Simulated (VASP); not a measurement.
# Na4NO (P4/mmm) in VASP: further runs

Runs on Na4NO. Level: PBE. Tasks: single point.

All numbers are computed with VASP 6.6.1; they aren't measurements. Logs are shortened: lines on timing, memory, paths and dates and some standing lists are left out, and cuts for length are marked.

### 1 The cell of the first run

It takes space group P4/mmm (No. 123, tetragonal). The conventional cell has a = 4.015 Å, b = 4.015 Å, c = 5.875 Å, α = 90.00°, β = 90.00°, γ = 90.00°. Na (site symmetry 2mm) has 2 O at 2.45 Å and 2 N at 2.53 Å and 6 Na at 2.80 to 3.08 Å within 3.2 Å. Within 3.3 Å of N (site symmetry 4/mmm) lie 8 Na at 2.53 Å. O (site symmetry 4/mmm) has 8 Na at 2.45 Å within 3.2 Å.

### 2 Single point, PBE

INCAR

```
SYSTEM = Na4NO
ALGO = Normal
EDIFF = 1E-6
ENCUT = 600
GGA = PE
GGA_COMPAT = .FALSE.
ISIF = 2
ISMEAR = 1
LASPH = .TRUE.
LCHARG = .FALSE.
LREAL = .FALSE.
LWAVE = .FALSE.
NBANDS = 28
NELM = 120
PREC = Accurate
SIGMA = 0.1
```

KPOINTS

```
k-points
0
G
  3 3 2
  0 0 0
```

POSCAR

```
Na4NO
1.0
    4.0146640000      0.0000000000      0.0000000000
    0.0000000000      4.0146640000      0.0000000000
    0.0000000000      0.0000000000      5.8748600000
Na N O
4 1 1
Direct
    0.0000000000      0.5000000000      0.2619240000
    0.0000000000      0.5000000000      0.7380760000
    0.5000000000      0.0000000000      0.2619240000
    0.5000000000      0.0000000000      0.7380760000
    0.0000000000      0.0000000000      0.0000000000
    0.5000000000      0.5000000000      0.5000000000
```

Potentials or basis: VASP PAW PBE potentials, release 64 (Na_pv, N, O).

Started as:

```sh
$ cat potpaw_PBE.64/Na_pv/POTCAR potpaw_PBE.64/N/POTCAR potpaw_PBE.64/O/POTCAR > POTCAR
$ mpirun -np 1 vasp_std > vasp.out
```

OUTCAR:

```text
SYSTEM = Na4NO
   EDIFF = 1E-6
   ENCUT = 600
   GGA = PE
   ISIF = 2
   ISMEAR = 1
   LASPH = .TRUE.
   LREAL = .FALSE.
   NELM = 120
   PREC = Accurate

 ion  position               nearest neighbor table
   1  0.000  0.500  0.262-
   2  0.000  0.500  0.738-
   3  0.500  0.000  0.262-
   4  0.500  0.000  0.738-
   5  0.000  0.000  0.000-
   6  0.500  0.500  0.500-

  LATTYP: Found a simple tetragonal cell.
 ALAT       =     4.0146640000
 C/A-ratio  =     1.4633503576

  Lattice vectors:

 A1 = (   4.0146640000,   0.0000000000,   0.0000000000)
 A2 = (   0.0000000000,   4.0146640000,   0.0000000000)
 A3 = (   0.0000000000,   0.0000000000,   5.8748600000)

Analysis of symmetry for initial positions (statically):
=====================================================================
 Subroutine PRICEL returns:
 Original cell was already a primitive cell.

 Routine SETGRP: Setting up the symmetry group for a
 simple tetragonal supercell.

 Subroutine GETGRP returns: Found 16 space group operations
 (whereof 16 operations were pure point group operations)
 out of a pool of 16 trial point group operations.

The static configuration has the point symmetry D_4h.

Analysis of symmetry for dynamics (positions and initial velocities):
=====================================================================
 Subroutine PRICEL returns:
 Original cell was already a primitive cell.

 Routine SETGRP: Setting up the symmetry group for a
 simple tetragonal supercell.

 Subroutine GETGRP returns: Found 16 space group operations
 (whereof 16 operations were pure point group operations)
 out of a pool of 16 trial point group operations.

The dynamic configuration has the point symmetry D_4h.

 Subroutine INISYM returns: Found 16 space group operations
 (whereof 16 operations are pure point group operations),
 and found     1 'primitive' translations

----------------------------------------------------------------------------------------

                                     Primitive cell
[... 73 lines left out ...]
   ICHARG =      2    charge: 1-file 2-atom 10-const
   ISPIN  =      1    spin polarized calculation?
   LNONCOLLINEAR =      F non collinear calculations
   LSORBIT =      F    spin-orbit coupling
   LASPH  =      T    aspherical Exc in radial PAW
   ENCUT  =  600.0 eV  44.10 Ry    6.64 a.u.   8.02  8.02 11.73*2*pi/ulx,y,z
   NELM   =    120;   NELMIN=  2; NELMDL= -5     # of ELM steps
   EDIFF  = 0.1E-05   stopping-criterion for ELM
   LREAL  =      F    real-space projection
   EDIFFG = 0.1E-04   stopping-criterion for IOM
   NSW    =      0    number of steps for IOM
   IBRION =     -1    ionic relax: 0-MD 1-quasi-New 2-CG
   NFREE  =      0    steps in history (QN), initial steepest desc. (CG)
   ISIF   =      2    stress and relaxation
   ISYM   =      2    0-nonsym 1-usesym 2-fastsym
   POTIM  = 0.5000    time-step for ionic-motion
   TEBEG  =    0.0;   TEEND  =   0.0 temperature during run
   PSTRESS=    0.0 pullay stress
   NELECT =      39.0000    total number of electrons
   NUPDOWN=      -1.0000    fix difference up-down
   EMIN   =  10.00;   EMAX   =-10.00  energy-range for DOS
   EFERMI =   0.00;   METHOD = LEGACY
   ISMEAR =     1;   SIGMA  =   0.10  broadening in eV -4-tet -1-fermi 0-gaus
   EFERMI_NEDOS =   21; number of points for ismear=-14 and -15
   IALGO  =     38    algorithm
   IMIX   =      4    mixing-type and parameters
     AMIX     =   0.40;   BMIX     =  1.00
     AMIX_MAG =   1.60;   BMIX_MAG =  1.00
  volume/ion in A,a.u.               =      15.78       106.50
  Fermi-wavevector in a.u.,A,eV,Ry     =   1.218048  2.301777 20.186159  1.483641
  Thomas-Fermi vector in A             =   2.353348
   LORBIT       =      0    0 simple, 1 ext, 2 COOP (PROOUT), +10 PAW based schemes
   GGA     = PE    functional components
   LHFCALC =     F    Hartree Fock is set to
   AEXX    =    0.0000 exact exchange contribution
   IVDW    =     0    specifies the selected vdW correction
   LEPSILON=     F    determine dielectric tensor
   LRPA    =     F    only Hartree local field effects (RPA)
 non-spin polarized calculation
 Methfessel and Paxton  Order N= 1 SIGMA  =   0.10
  energy-cutoff  :      600.00
  volume of cell :       94.69
 maximum number of plane-waves:      3178
   NGX = 17   NGY = 17   NGZ = 23

 number of electron      38.9999967 magnetization

 Free energy of the ion-electron system (eV)
  ---------------------------------------------------
  ext. energy  EPLUGINS =         0.00000000
  ---------------------------------------------------
  free energy    TOTEN  =       -20.48724554 eV

  energy without entropy =      -20.48830782  energy(sigma->0) =      -20.48759963

 E-fermi :   0.6271     XC(G=0):  -8.5825

 val. band max:        0.6000293303   @ k =   0.0000   0.0000   0.5000
 cond. band min:       0.6326947598   @ k =   0.0000   0.0000   0.0000
 fundamental gap:      0.0326654295
 Fermi energy:         0.6270990156

 k-point     1 :       0.0000    0.0000    0.0000
  band No.  band energies     occupation
      1     -21.9980      2.00000
      2     -21.9647      2.00000
      3     -21.9647      2.00000
      4     -21.9309      2.00000
      5     -21.9309      2.00000
      6     -21.8954      2.00000
[... 175 lines left out ...]
     27      10.2871      0.00000
     28      10.3061      0.00000

------------------------ aborting loop because EDIFF is reached ----------------------------------------

  FORCE on cell =-STRESS in cart. coord.  units (eV):
  Direction    XX          YY          ZZ          XY          YZ          ZX
  --------------------------------------------------------------------------------------
  -------------------------------------------------------------------------------------
  Total       -0.5116394     -0.5116394      0.0576165      0.0000000      0.0000000      0.0000000
  in kB       -8.6572231     -8.6572231      0.9749032      0.0000000      0.0000000      0.0000000
  external PRESSURE =      -5.4465143 kB  Pullay stress =       0.0000000 kB

 VOLUME and BASIS-vectors are now :
 -----------------------------------------------------------------------------
  energy-cutoff  :      600.00
  volume of cell :       94.69
      direct lattice vectors                 reciprocal lattice vectors
     4.014664000  0.000000000  0.000000000     0.249086848  0.000000000  0.000000000
     0.000000000  4.014664000  0.000000000     0.000000000  0.249086848  0.000000000
     0.000000000  0.000000000  5.874860000     0.000000000  0.000000000  0.170216822

 POSITION                                       TOTAL-FORCE (eV/Angst)
 -----------------------------------------------------------------------------------
      0.00000      2.00733      1.53877         0.000000      0.000000      0.018261
      0.00000      2.00733      4.33609         0.000000     -0.000000     -0.018261
      2.00733      0.00000      1.53877        -0.000000      0.000000      0.018261
      2.00733      0.00000      4.33609         0.000000     -0.000000     -0.018261
      0.00000      0.00000      0.00000         0.000000      0.000000      0.000000
      2.00733      2.00733      2.93743         0.000000      0.000000      0.000000
 -----------------------------------------------------------------------------------
    total drift:                                0.000000      0.000000      0.000000

  FREE ENERGIE OF THE ION-ELECTRON SYSTEM (eV)
  ---------------------------------------------------
  free  energy   TOTEN  =       -20.4872455382 eV

  energy  without entropy=      -20.4883078211  energy(sigma->0) =      -20.48759963
```

OSZICAR:

```text
N       E                     dE             d eps       ncg     rms          rms(c)
DAV:   1     0.432895988032E+03    0.43290E+03   -0.21730E+04   336   0.183E+03
DAV:   2     0.274484217259E+02   -0.40545E+03   -0.39319E+03   344   0.489E+02
DAV:   3    -0.234468709609E+02   -0.50895E+02   -0.49972E+02   412   0.162E+02
DAV:   4    -0.254346945723E+02   -0.19878E+01   -0.19787E+01   380   0.319E+01
DAV:   5    -0.254772792498E+02   -0.42585E-01   -0.42560E-01   384   0.489E+00    0.112E+01
DAV:   6    -0.208245158059E+02    0.46528E+01   -0.22246E+01   532   0.240E+01    0.542E+00
DAV:   7    -0.205822365366E+02    0.24228E+00   -0.99441E-01   336   0.572E+00    0.239E+00
DAV:   8    -0.204891186587E+02    0.93118E-01   -0.26660E-01   428   0.316E+00    0.822E-01
DAV:   9    -0.204859563762E+02    0.31623E-02   -0.80304E-02   388   0.141E+00    0.436E-01
DAV:  10    -0.204858812770E+02    0.75099E-04   -0.55670E-03   348   0.358E-01    0.279E-01
DAV:  11    -0.204877097584E+02   -0.18285E-02   -0.75536E-03   360   0.361E-01    0.214E-01
DAV:  12    -0.204872493262E+02    0.46043E-03   -0.13782E-03   372   0.171E-01    0.673E-02
DAV:  13    -0.204872423447E+02    0.69815E-05   -0.32096E-04   356   0.858E-02    0.223E-02
DAV:  14    -0.204872473997E+02   -0.50550E-05   -0.47198E-05   324   0.322E-02    0.140E-02
DAV:  15    -0.204872460711E+02    0.13286E-05   -0.73281E-06   312   0.157E-02    0.729E-03
DAV:  16    -0.204872455382E+02    0.53283E-06   -0.33154E-06   292   0.851E-03
   1 F= -.20487246E+02 E0= -.20487600E+02  d E =0.106228E-02
```

stdout:

```text
POSCAR found type information on POSCAR NaN O
 POSCAR found :  3 types and       6 ions
 scaLAPACK will be used
 LDA part: xc-table for (Slater+PW92), standard interpolation
 POSCAR, INCAR and KPOINTS ok, starting setup
 FFT: planning ... GRIDC
 FFT: planning ... GRID_SOFT
 FFT: planning ... GRID
 WAVECAR not read
 entering main loop
```

It took 18 s on 1 thread of Intel Xeon (Emerald Rapids), shared host; peak memory 0.21 GiB.

Results:

```
Free energy            : -20.4872 eV
Pressure               : -0.5 GPa
Largest force          : 0.018 eV/Å
Band gap on the k mesh : zero (an odd number of electrons rules out a gap without spin polarisation)
```

Forces on the atoms (eV/Å):
```
Na   0.000  0.000  0.018
Na   0.000  0.000 -0.018
Na   0.000  0.000  0.018
Na   0.000  0.000 -0.018
N    0.000  0.000  0.000
O    0.000  0.000  0.000
```

Caveat: the k points lie up to 0.53 Å⁻¹ apart, too coarse for converged energies and pressures of a metal.

[end of part 1 of 2]

The gap in the log of VASP goes by the Fermi energy; the results here count the filled bands.